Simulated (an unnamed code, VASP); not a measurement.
## LaH in VASP and in the unnamed code

Contents of INCAR:

```
  PREC = Accurate
  ENCUT = 500
  EDIFF = 1E-6
  ISMEAR = -1
  SIGMA = 0.3
  LREAL = False
  LASPH = True
  NELM = 200
  ALGO = Normal
  ISIF = 2
  LWAVE = False
  LCHARG = True
  GGA = PE
  LELF = True
  LVHAR = True
  NBANDS = 13
  GGA_COMPAT = False
  LMAXMIX = 6
```

The input KPOINTS:

```
regular mesh
0
Gamma
  1 1 1
```

File POSCAR:

```
LaH
1.0
    4.2000000000      0.0000000000      0.0000000000
    0.0000000000      4.2000000000      0.0000000000
    0.0000000000      0.0000000000      4.2000000000
La H
1 1
Direct
    0.0000000000      0.0000000000      0.0000000000
    0.3328271341      0.1996962805      0.1497722103
```

Input for the unnamed code:

```yaml
crystal:
  lattice:
    - [4.2, 0, 0]
    - [0, 4.2, 0]
    - [0, 0, 4.2]
  atoms:
    - { symbol: La, position: [0, 0, 0] }
    - { symbol: H, position: [0.3328271340952, 0.1996962804571, 0.1497722103429] }
kpoints:
  mp_grid: { grid: [1, 1, 1], shift: [0, 0, 0] }
hamiltonian:
  xc: pbe
  pseudopotentials:
    kind: all_electron
    relativity: scalar
    datasets: crystal
    dataset_error: "0.05 meV"
magnetization:
  spin_polarized: false
output:
  forces: true
  stress: true
scf:
  lower_state_search: "off"
  max_iter: 150
  occupations: { method: fermi_dirac, width: "0.3 eV" }
  convergence: { dr2_threshold: "1e-9 eV" }
```

Alike in both runs: task single point; functional PBE; k mesh 1 × 1 × 1; no spin polarisation.

```csv
,VASP,unnamed code
version,VASP 6.6.1,unnamed-code development build
potentials or method,"VASP PAW PBE potentials, release 64 (La, H), cutoff 500 eV","all-electron unfrozen PAW, scalar-relativistic"
occupations,"fermi-dirac, width 0.3 eV",fermi-dirac
```

VASP gave:

```
pressure (GPa)                                                : 0.0
traceless stress, the component that is largest in VASP (GPa) : 6.52
rms of the force components (eV/Å)                            : 2.831
```

Estimate the unnamed code's values.

pressure (GPa): 0.0; traceless stress, the component that is largest in VASP (GPa): 6.47; rms of the force components (eV/Å): 2.818.

Atom by atom the forces differ by 0.018 eV/Å (rms over components). The unnamed code ran all-electron here, and VASP with PAW potentials.

The k mesh is coarse, so the values compare programs but aren't converged. Neither program's run includes spin-orbit coupling.
